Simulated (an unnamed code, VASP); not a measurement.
## HfN in VASP and in the unnamed code

The input INCAR:

```
SYSTEM = HfN
PREC     = Accurate       ! precision mode
ENCUT    = 520            ! plane-wave cutoff, eV
EDIFF    = 1E-6           ! SCF threshold, eV
ISMEAR   = 0              ! smearing method
SIGMA    = 0.1            ! smearing width, eV
LREAL    = .FALSE.        ! projectors in reciprocal space
LASPH    = .TRUE.         ! aspherical terms in the spheres
NELM     = 100            ! most SCF steps
ALGO     = Fast           ! electronic algorithm
ISIF     = 2              ! what is computed and relaxed
LWAVE    = .FALSE.        ! write WAVECAR
LCHARG   = .TRUE.         ! write CHGCAR
LDIPOL   = .TRUE.       
IDIPOL   = 3            
DIPOL    = 0.5 0.5 0.500
GGA      = PE             ! functional
LELF     = .TRUE.         ! ELF
LVHAR    = .TRUE.       
LVACPOTAV= .TRUE.       
NBANDS   = 48             ! bands
```

KPOINTS

```
Automatic mesh
0
G
  12 12 1
  0 0 0
```

POSCAR

```
HfN
1.0
    3.1999394435      0.0000000000      0.0000000000
   -1.5999697218      2.7712288487      0.0000000000
    0.0000000000      0.0000000000     26.7573282667
N Hf
5 5
Direct
    0.3333333333      0.6666666667      0.2802970433
    0.0000000000      0.0000000000      0.3779428018
    0.6666666667      0.3333333333      0.4755885604
    0.3333333333      0.6666666667      0.5732343189
    0.0000000000      0.0000000000      0.6708800774
    0.6666666667      0.3333333333      0.3291199226
    0.3333333333      0.6666666667      0.4267656811
    0.0000000000      0.0000000000      0.5244114396
    0.6666666667      0.3333333333      0.6220571982
    0.3333333333      0.6666666667      0.7197029567
```

Input for the unnamed code:

```yaml
crystal:
  lattice:
    - [3.1999394435, 0.0, 0.0]
    - [-1.5999697218, 2.7712288487, 0.0]
    - [0.0, 0.0, 26.7573282667]
  atoms:
    - { symbol: "N", position: [0.3333333333, 0.6666666667, 0.2802970433] }
    - { symbol: Hf, position: [0.6666666667, 0.3333333333, 0.3291199226] }
    - { symbol: "N", position: [0.0, 0.0, 0.3779428018] }
    - { symbol: Hf, position: [0.3333333333, 0.6666666667, 0.4267656811] }
    - { symbol: "N", position: [0.6666666667, 0.3333333333, 0.4755885604] }
    - { symbol: Hf, position: [0.0, 0.0, 0.5244114396] }
    - { symbol: "N", position: [0.3333333333, 0.6666666667, 0.5732343189] }
    - { symbol: Hf, position: [0.6666666667, 0.3333333333, 0.6220571982] }
    - { symbol: "N", position: [0.0, 0.0, 0.6708800774] }
    - { symbol: Hf, position: [0.3333333333, 0.6666666667, 0.7197029567] }
basis:
  ecutwfc: 420
kpoints:
  mp_grid: { grid: [12, 12, 1] }
hamiltonian:
  xc: pbe
scf:
  occupations: { method: gaussian, width: 0.1 }
output:
  forces: true
  stress: true
  eigenvalues: true
efield:
  axis: 3
  dipole_correction: true
  ramp_width: 0.04
```

Alike in both runs: task single point; functional PBE; k mesh 12 × 12 × 1; occupations gaussian, width 0.1 eV; no spin polarisation.

|  | VASP | unnamed code |
| --- | --- | --- |
| version | VASP 6.6.1 | unnamed code |
| potentials or method | VASP PAW PBE potentials, release 64 (N, Hf_pv) | scalar-relativistic, plane waves, PAW |
| plane-wave cutoff (eV) | 520 | 420 |
| valence electrons in the cell | 75 | 155 |

```tsv
	VASP	unnamed code	unnamed code less VASP
gap on the k mesh at the Fermi level (eV)	none	none	-
rms of the force components (eV/Å)	1.602	1.596	-0.0059
work function, face that differs most (eV)	8.26	8.24	-0.013
```

A gap of «none» marks a metal or a gap that the smearing closes. The functional is the same, so the differences come from potentials, cutoffs and numerics. VASP's potentials hold 75 valence electrons a cell and the unnamed code's 155, so a difference there can come from the potentials and not from the codes.

Neither program's run includes spin-orbit coupling.

How long it took:

|  | VASP | unnamed code |
| --- | --- | --- |
| wall time | not given | 32 s |
| run on | 1 core | 1 thread |
| processor | virtual AMD Turin | Intel Xeon Platinum 8488C (Sapphire Rapids) |
| launch command | `mpirun -np 1 vasp_std > vasp.out` | `dft run input.yaml --threads 1 --pin off --max-ram 2560MiB --backend cpu --events-out ev --progress --plain --runs-dir out` |

Each run was timed once on a host shared with other jobs, which can slow it. A time includes anything else that the run computed. The unnamed code was a development build. These times show the scale of the cost.
